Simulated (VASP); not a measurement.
Crystal: CoSn.

```xyz
6
Lattice="5.2460 0.0000 0.0000 -2.6230 4.5432 0.0000 0.0000 0.0000 4.1876" Properties=species:S:1:pos:R:3 pbc="T T T"
Sn    0.0000    0.0000    0.0000
Sn    0.0000    3.0288    2.0938
Sn    2.6230    1.5144    2.0938
Co    2.6230    0.0000    0.0000
Co    1.3115    2.2716    0.0000
Co   -1.3115    2.2716    0.0000
```

Base run:

- Program: VASP 6.6.1
- Functional: PBEsol
- Potentials or basis: VASP PAW PBE potentials, release 64 (Sn_d, Co)
- Cutoff: 520 eV
- k mesh: 5 × 5 × 6
- Occupations: fermi-dirac, width 0.05 eV
- Spin: collinear spin, ferromagnetic start
- Starting moments: [0.0, 0.0, 0.0, 2.0, 2.0, 2.0] μB
- Fixed moment: 6 μB

Its results: pressure 7.3 GPa; site moments Sn +0.21, +0.13 (each value once); Co +1.70 μB.

Problem. The run is repeated on the same cell with these changes: fixed moment from 6 μB to 4.5 μB; moments at the start from [0.0, 0.0, 0.0, 2.0, 2.0, 2.0] to [0.0, 0.0, 0.0, 1.5, 1.5, 1.5]. What comes out?

Solution. Pressure 3.3 GPa; site moments Sn +0.11, +0.04 (each value once); Co +1.35 μB.

Caveats: the PAW data sets were made with another functional, which shifts forces and pressure a little; the total moment is fixed, so each spin has its own Fermi level and the state may be an excited one; the stress differs along the axes, from 5 to 12 GPa (at least some runs); the cell stands under pressure (at least some runs).

Time and hardware: of two timed runs behind this (PBEsol single point; inputs of 6 atoms), the shorter took 2.9 min of wall time and the longer 4.5 min, on one MPI rank of Intel Xeon Platinum 8488C (Sapphire Rapids). Launch command: `mpirun -np 1 vasp_std > vasp.out`. The hosts were shared with other jobs, which can slow a run.
